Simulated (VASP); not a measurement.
# HgTe (F-43m) in VASP: single point with r2SCAN

Aim: the single point of HgTe with r2SCAN.

Program: VASP 6.6.1. These are calculated values, not measurements. Logs are shortened: lines on timing, memory, paths and dates and some standing lists are left out, and cuts for length are marked.

## 1. The cell of the first run

The structure is cubic, space group F-43m (No. 216). Conventional cell: a = 6.429 Å, b = 6.429 Å, c = 6.429 Å, α = 90.00°, β = 90.00°, γ = 90.00°. Hg (site symmetry -43m) has 4 Te at 2.78 Å within 3.7 Å. Within 3.7 Å of Te (site symmetry -43m) lie 4 Hg at 2.78 Å.

## 2. Single point, r2SCAN

Contents of POSCAR:

```
HgTe
1.0
    0.0000000000      3.2145000000      3.2145000000
    3.2145000000      0.0000000000      3.2145000000
    3.2145000000      3.2145000000      0.0000000000
Hg Te
1 1
Direct
    0.0000000000      0.0000000000      0.0000000000
    0.2500000000      0.2500000000      0.2500000000
```

Contents of INCAR.step1:

```
PREC     = Accurate       # precision mode
ENCUT    = 550            # plane-wave cutoff, eV
ISMEAR   = 0              # smearing method
SIGMA    = 0.3            # smearing width, eV
LREAL    = False          # projectors in reciprocal space
LASPH    = True           # aspherical terms in the spheres
NELM     = 120            # most SCF steps
NBANDS   = 16             # bands
GGA      = PE             # functional
ALGO     = Normal         # electronic algorithm
EDIFF    = 1E-5           # SCF threshold, eV
LWAVE    = True           # write WAVECAR
LCHARG   = False          # write CHGCAR
GGA_COMPAT= False
```

Contents of INCAR.step2:

```
PREC     = Accurate       # precision mode
ENCUT    = 550            # plane-wave cutoff, eV
EDIFF    = 1E-6           # SCF threshold, eV
ISMEAR   = 0              # smearing method
SIGMA    = 0.3            # smearing width, eV
LREAL    = False          # projectors in reciprocal space
LASPH    = True           # aspherical terms in the spheres
NELM     = 120            # most SCF steps
ALGO     = Normal         # electronic algorithm
ISIF     = 2              # what is computed and relaxed
LWAVE    = False          # write WAVECAR
LCHARG   = False          # write CHGCAR
METAGGA  = R2SCAN         # meta-GGA
LMIXTAU  = True         
NBANDS   = 16             # bands
ISTART   = 1            
GGA_COMPAT= False
```

Contents of KPOINTS:

```
Automatic mesh
0
Gamma
  6 6 6
```

Potentials or basis: VASP PAW PBE potentials, release 64 (Hg, Te).

The run is started by

```
$ cat potpaw_PBE.64/Hg/POTCAR potpaw_PBE.64/Te/POTCAR > POTCAR
$ cp INCAR.step1 INCAR
$ mpirun -np 1 vasp_std > vasp.out
$ cp INCAR.step2 INCAR
$ mpirun -np 1 vasp_std > vasp.out
```

OUTCAR:

```text
PREC = Accurate
   ENCUT = 550
   EDIFF = 1E-6
   ISMEAR = 0
   LREAL = False
   LASPH = True
   NELM = 120
   ISIF = 2
   METAGGA = R2SCAN
   ISTART = 1

 ion  position               nearest neighbor table
   1  0.000  0.000  0.000-   2 2.78   2 2.78   2 2.78   2 2.78
   2  0.250  0.250  0.250-   1 2.78   1 2.78   1 2.78   1 2.78

  LATTYP: Found a face centered cubic cell.
 ALAT       =     6.4290000000

  Lattice vectors:

 A1 = (   0.0000000000,   3.2145000000,   3.2145000000)
 A2 = (   3.2145000000,   0.0000000000,   3.2145000000)
 A3 = (   3.2145000000,   3.2145000000,   0.0000000000)

Analysis of symmetry for initial positions (statically):
=====================================================================
 Subroutine PRICEL returns:
 Original cell was already a primitive cell.

 Routine SETGRP: Setting up the symmetry group for a
 face centered cubic supercell.

 Subroutine GETGRP returns: Found 24 space group operations
 (whereof 24 operations were pure point group operations)
 out of a pool of 48 trial point group operations.

The static configuration has the point symmetry T_d .

Analysis of symmetry for dynamics (positions and initial velocities):
=====================================================================
 Subroutine PRICEL returns:
 Original cell was already a primitive cell.

 Routine SETGRP: Setting up the symmetry group for a
 face centered cubic supercell.

 Subroutine GETGRP returns: Found 24 space group operations
 (whereof 24 operations were pure point group operations)
 out of a pool of 48 trial point group operations.

The dynamic configuration has the point symmetry T_d .

 Subroutine INISYM returns: Found 24 space group operations
 (whereof 24 operations are pure point group operations),
 and found     1 'primitive' translations

----------------------------------------------------------------------------------------

                                     Primitive cell

  volume of cell :      66.4309

  direct lattice vectors                    reciprocal lattice vectors
     0.000000000  3.214500000  3.214500000    -0.155545186  0.155545186  0.155545186
     3.214500000  0.000000000  3.214500000     0.155545186 -0.155545186  0.155545186
     3.214500000  3.214500000  0.000000000     0.155545186  0.155545186 -0.155545186

  length of vectors
     4.545989496  4.545989496  4.545989496     0.269412165  0.269412165  0.269412165

  position of ions in fractional coordinates (direct lattice)
     0.000000000  0.000000000  0.000000000
     0.250000000  0.250000000  0.250000000

  ion indices of the primitive-cell ions
   primitive index   ion index
                 1           1
                 2           2

----------------------------------------------------------------------------------------

 KPOINTS: Automatic mesh

Automatic generation of k-mesh.
 Grid dimensions read from file:
 generate k-points for:    6    6    6

 Generating k-lattice:

  Cartesian coordinates                     Fractional coordinates (reciprocal lattice)
    -0.025924198  0.025924198  0.025924198     0.166666667  0.000000000  0.000000000
     0.025924198 -0.025924198  0.025924198     0.000000000  0.166666667  0.000000000
     0.025924198  0.025924198 -0.025924198     0.000000000  0.000000000  0.166666667

  Length of vectors
     0.044902027  0.044902027  0.044902027

  Shift w.r.t. Gamma in fractional coordinates (k-lattice)
     0.000000000  0.000000000  0.000000000

 Subroutine IBZKPT returns following result:
 ===========================================

 Found     16 irreducible k-points:

 Following reciprocal coordinates:
            Coordinates               Weight
  0.000000  0.000000  0.000000      1.000000
  0.166667  0.000000  0.000000      8.000000
  0.333333  0.000000  0.000000      8.000000
  0.500000  0.000000  0.000000      4.000000
  0.166667  0.166667  0.000000      6.000000
  0.333333  0.166667  0.000000     24.000000
[... 8 lines left out ...]
 -0.333333  0.333333  0.166667     24.000000
 -0.333333  0.500000  0.166667     12.000000
   k-points           NKPTS =     16   k-points in BZ     NKDIM =     16   number of bands    NBANDS=     16
   number of dos      NEDOS =    301   number of ions     NIONS =      2
   total plane-waves  NPLWV =  46656
   dimension x,y,z NGX =    36 NGY =   36 NGZ =   36
   dimension x,y,z NGXF=    72 NGYF=   72 NGZF=   72
   ions per type =               1   1
   NGX,Y,Z   is equivalent  to a cutoff of  13.17, 13.17, 13.17 a.u.
   NGXF,Y,Z  is equivalent  to a cutoff of  26.33, 26.33, 26.33 a.u.
 SYSTEM =  unknown system
   PREC   = accura    normal or accurate (medium, high low for compatibility)
   ISTART =      1    job   : 0-new  1-cont  2-samecut
   ICHARG =      0    charge: 1-file 2-atom 10-const
   ISPIN  =      1    spin polarized calculation?
   LNONCOLLINEAR =      F non collinear calculations
   LSORBIT =      F    spin-orbit coupling
   LASPH  =      T    aspherical Exc in radial PAW
   ENCUT  =  550.0 eV  40.42 Ry    6.36 a.u.   8.69  8.69  8.69*2*pi/ulx,y,z
   NELM   =    120;   NELMIN=  2; NELMDL=  0     # of ELM steps
   EDIFF  = 0.1E-05   stopping-criterion for ELM
   LREAL  =      F    real-space projection
   EDIFFG = 0.1E-04   stopping-criterion for IOM
   NSW    =      0    number of steps for IOM
   IBRION =     -1    ionic relax: 0-MD 1-quasi-New 2-CG
   NFREE  =      0    steps in history (QN), initial steepest desc. (CG)
   ISIF   =      2    stress and relaxation
   ISYM   =      2    0-nonsym 1-usesym 2-fastsym
   POTIM  = 0.5000    time-step for ionic-motion
   TEBEG  =    0.0;   TEEND  =   0.0 temperature during run
   PSTRESS=    0.0 pullay stress
   NELECT =      18.0000    total number of electrons
   NUPDOWN=      -1.0000    fix difference up-down
   EMIN   =  10.00;   EMAX   =-10.00  energy-range for DOS
   EFERMI =   0.00;   METHOD = LEGACY
   ISMEAR =     0;   SIGMA  =   0.30  broadening in eV -4-tet -1-fermi 0-gaus
   EFERMI_NEDOS =   21; number of points for ismear=-14 and -15
   IALGO  =     38    algorithm
   IMIX   =      4    mixing-type and parameters
     AMIX     =   0.40;   BMIX     =  1.00
     AMIX_MAG =   1.60;   BMIX_MAG =  1.00
  volume/ion in A,a.u.               =      33.22       224.15
  Fermi-wavevector in a.u.,A,eV,Ry     =   1.059357  2.001894 15.268958  1.122237
  Thomas-Fermi vector in A             =   2.194699
   LORBIT       =      0    0 simple, 1 ext, 2 COOP (PROOUT), +10 PAW based schemes
   METAGGA = R2SCAN    functional components
   LHFCALC =     F    Hartree Fock is set to
   AEXX    =    0.0000 exact exchange contribution
   IVDW    =     0    specifies the selected vdW correction
   LEPSILON=     F    determine dielectric tensor
   LRPA    =     F    only Hartree local field effects (RPA)
 non-spin polarized calculation
 Gauss-broadening in eV      SIGMA  =   0.30
  energy-cutoff  :      550.00
  volume of cell :       66.43
 maximum number of plane-waves:      1964
   NGX = 17   NGY = 17   NGZ = 17

 number of electron      18.0000000 magnetization

 Free energy of the ion-electron system (eV)
  ---------------------------------------------------
  ext. energy  EPLUGINS =         0.00000000
  ---------------------------------------------------
  free energy    TOTEN  =       -75.10923273 eV

  energy without entropy =      -75.10601407  energy(sigma->0) =      -75.10762340

 E-fermi :   3.1995     XC(G=0):  -9.3951

 val. band max:        3.0516373578   @ k =   0.0000   0.0000   0.0000
 cond. band min:       4.0061857356   @ k =   0.5000   0.0000   0.0000
 fundamental gap:      0.9545483778
 Fermi energy:         3.1994708799

 k-point     1 :       0.0000    0.0000    0.0000
  band No.  band energies     occupation
      1      -9.4832      2.00000
      2      -4.6964      2.00000
      3      -4.6964      2.00000
      4      -4.6964      2.00000
      5      -4.1015      2.00000
      6      -4.1015      2.00000
[... 8 lines left out ...]
     15      13.1121      0.00000
     16      13.1121      0.00000

 k-point     2 :       0.1667    0.0000    0.0000
  band No.  band energies     occupation
      1      -9.3385      2.00000
      2      -4.6567      2.00000
      3      -4.6567      2.00000
      4      -4.6337      2.00000
      5      -4.1044      2.00000
      6      -4.1044      2.00000
[... 8 lines left out ...]
     15      12.0580      0.00000
     16      12.0580      0.00000

 k-point     3 :       0.3333    0.0000    0.0000
  band No.  band energies     occupation
      1      -9.0273      2.00000
      2      -4.5867      2.00000
      3      -4.5867      2.00000
      4      -4.3142      2.00000
      5      -4.0946      2.00000
      6      -4.0946      2.00000
[... 8 lines left out ...]
     15      12.4069      0.00000
     16      12.4069      0.00000

 k-point     4 :       0.5000    0.0000    0.0000
  band No.  band energies     occupation
      1      -8.8601      2.00000
      2      -4.5589      2.00000
      3      -4.5589      2.00000
      4      -4.0790      2.00000
      5      -4.0790      2.00000
      6      -3.7679      2.00000
[... 8 lines left out ...]
     15      13.6623      0.00000
     16      13.6623      0.00000

 k-point     5 :       0.1667    0.1667    0.0000
  band No.  band energies     occupation
      1      -9.2896      2.00000
      2      -4.6693      2.00000
      3      -4.6159      2.00000
      4      -4.6159      2.00000
      5      -4.1266      2.00000
      6      -4.0845      2.00000
[... 8 lines left out ...]
     15      11.9815      0.00000
     16      13.2541      0.00000

 k-point     6 :       0.3333    0.1667    0.0000
  band No.  band energies     occupation
      1      -9.0306      2.00000
      2      -4.5933      2.00000
      3      -4.5349      2.00000
      4      -4.4439      2.00000
      5      -4.1095      2.00000
      6      -4.0709      2.00000
[... 8 lines left out ...]
     15      12.8979      0.00000
     16      13.2752      0.00000
[... 115 lines left out ...]
 k-point    13 :       0.5000    0.5000    0.0000
  band No.  band energies     occupation
      1      -8.6406      2.00000
      2      -4.4910      2.00000
      3      -4.3190      2.00000
      4      -4.3189      2.00000
      5      -4.0330      2.00000
      6      -3.5947      2.00000
[... 8 lines left out ...]
     15      13.8754      0.00000
     16      15.1083      0.00000

 k-point    14 :       0.5000    0.3333    0.1667
  band No.  band energies     occupation
      1      -8.8117      2.00000
      2      -4.5077      2.00000
      3      -4.4751      2.00000
      4      -4.2760      2.00000
      5      -4.0754      2.00000
      6      -3.9468      2.00000
[... 8 lines left out ...]
     15      13.9044      0.00000
     16      14.6817      0.00000

 k-point    15 :      -0.3333    0.3333    0.1667
  band No.  band energies     occupation
      1      -8.6983      2.00000
      2      -4.4785      2.00000
      3      -4.4405      2.00000
      4      -4.1570      2.00000
      5      -4.1139      2.00000
      6      -3.5945      2.00000
[... 8 lines left out ...]
     15      13.9973      0.00000
     16      14.6749      0.00000

 k-point    16 :      -0.3333    0.5000    0.1667
  band No.  band energies     occupation
      1      -8.6418      2.00000
      2      -4.4555      2.00000
      3      -4.3782      2.00000
      4      -4.2386      2.00000
      5      -4.0832      2.00000
      6      -3.4579      2.00000
[... 8 lines left out ...]
     15      14.5263      0.00000
     16      14.8409      0.00000

------------------------ aborting loop because EDIFF is reached ----------------------------------------

  FORCE on cell =-STRESS in cart. coord.  units (eV):
  Direction    XX          YY          ZZ          XY          YZ          ZX
  --------------------------------------------------------------------------------------
  -------------------------------------------------------------------------------------
  Total        1.3752530      1.3752530      1.3752530      0.0000000      0.0000000     -0.0000000
  in kB       33.1682771     33.1682771     33.1682771      0.0000000      0.0000000     -0.0000000
  external PRESSURE =      33.1682771 kB  Pullay stress =       0.0000000 kB

 VOLUME and BASIS-vectors are now :
 -----------------------------------------------------------------------------
  energy-cutoff  :      550.00
  volume of cell :       66.43
      direct lattice vectors                 reciprocal lattice vectors
     0.000000000  3.214500000  3.214500000    -0.155545186  0.155545186  0.155545186
     3.214500000  0.000000000  3.214500000     0.155545186 -0.155545186  0.155545186
     3.214500000  3.214500000  0.000000000     0.155545186  0.155545186 -0.155545186

 POSITION                                       TOTAL-FORCE (eV/Angst)
 -----------------------------------------------------------------------------------
      0.00000      0.00000      0.00000         0.000000     -0.000000      0.000000
      1.60725      1.60725      1.60725        -0.000000      0.000000     -0.000000
 -----------------------------------------------------------------------------------
    total drift:                                0.000000      0.000000     -0.000000

  FREE ENERGIE OF THE ION-ELECTRON SYSTEM (eV)
  ---------------------------------------------------
  free  energy   TOTEN  =       -75.1092327255 eV

  energy  without entropy=      -75.1060140746  energy(sigma->0) =      -75.10762340
```

Wall time 96 s (1 thread of Intel Xeon 8481C, shared host); peak memory 0.21 GiB.

Results:

- Free energy: -75.1092 eV
- Pressure: 3.3 GPa
- Band gap on the k mesh: zero (filled and empty bands touch)

Caveat: the cell stands under pressure; so wide a smearing shifts energies and pressures; semilocal functionals underestimate gaps, and a narrow one can read as zero; the PAW data sets were made with another functional, which shifts forces and pressure a little; spin-orbit coupling is left out, which moves the levels of the heavy elements.

The gap in the log of VASP goes by the Fermi energy; the results here count the filled bands.